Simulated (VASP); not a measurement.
## Zr3W: single point with PBE

Zr3W:

```xyz
4
Lattice="3.2551 0.0000 0.0000 -1.6276 2.8190 0.0000 0.0000 0.0000 9.4214" Properties=species:S:1:pos:R:3 pbc="T T T"
Zr    0.0000    0.0000    4.7107
Zr    1.6276    0.9397    2.1001
Zr    1.6276    0.9397    7.3212
W     0.0000    0.0000    0.0000
```

The cell was generated, and may not be a known phase.

```
Program                : VASP 6.6.1
Task                   : single point
Functional             : PBE
Potentials or basis    : VASP PAW PBE potentials, release 64 (Zr_sv, W_sv)
Cutoff                 : 500 eV
k mesh                 : 7 × 7 × 2
Occupations            : gaussian, width 0.2 eV
Spin                   : no spin polarisation
Dipole correction      : no
Further INCAR settings : ALGO = Normal; EDIFF = 1e-06; NBANDS = 33
```

The pressure is 0.2 GPa. The largest force is 0.006 eV/Å. The band gap on the k mesh is zero (bands 25 and 26 overlap by 0.20 eV).

Forces on the atoms (eV/Å):
```
Zr   0.000  0.000  0.000
Zr   0.000  0.000  0.006
Zr   0.000  0.000 -0.006
W    0.000  0.000  0.000
```

Stress tensor (GPa, compression positive):
```
0.11 0.00 0.00
0.00 0.11 0.00
0.00 0.00 0.24
```

Levels at points of the mesh, in eV from the Fermi level:
| k point | band 22 | band 23 | band 24 | band 25 | band 26 | band 27 | band 28 | band 29 |
| --- | --- | --- | --- | --- | --- | --- | --- | --- |
| (0.00, 0.00, 0.00) | -0.76 | -0.38 | -0.38 | 0.00 | 0.39 | 0.89 | 0.89 | 1.58 |
| (0.00, 0.00, 0.50) | -0.77 | -0.40 | -0.40 | 0.20 | 0.63 | 1.12 | 1.12 | 1.15 |

Wall time 50 s on 1 thread of Intel Xeon 8481C, with other jobs on the host, peak memory 0.2 GiB.

Caveat: spin-orbit coupling is left out, which moves the levels of the heavy elements.
